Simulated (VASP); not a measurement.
Here is a VASP 6.6.1 calculation.

File INCAR:

```
SYSTEM = Hg
PREC = Accurate
ENCUT = 520
EDIFF = 1E-7
ISMEAR = -1
SIGMA = 0.1
LREAL = .FALSE.
LASPH = .TRUE.
NELM = 100
ALGO = Normal
ISIF = 2
LWAVE = .FALSE.
LCHARG = .FALSE.
GGA = CA
NBANDS = 19
```

The input KPOINTS:

```
regular mesh
0
G
  13 13 7
  0 0 0
```

File POSCAR:

```
Hg
1.0
    3.0722876241      0.0000000000      0.0000000000
   -1.5361438120      2.6606791302      0.0000000000
    0.0000000000      0.0000000000      5.2113202912
Hg
2
Direct
    0.3333333333      0.6666666667      0.2500000000
    0.6666666667      0.3333333333      0.7500000000
```

Potentials or basis: VASP PAW LDA potentials, release 64 (Hg).

Command:

```bash
$ cat potpaw_LDA.64/Hg/POTCAR > POTCAR
$ mpirun -np 1 vasp_std > vasp.out
```

Task: Predict the pressure.

Result: 2.9 GPa.

Task: Estimate the band gap on the k mesh.

Result: Zero (bands 12 and 13 overlap by 2.06 eV).

Stress tensor (GPa, compression positive):
```
3.14 0.00 0.00
0.00 3.14 0.00
0.00 0.00 2.58
```

Caveat: spin-orbit coupling is left out, which moves the levels of the heavy elements.

Time and hardware: the LDA single point behind this (2 atoms in its input) took 63 s (wall time) on one MPI rank of virtual AMD Turin. The host was shared, so the time is rough.
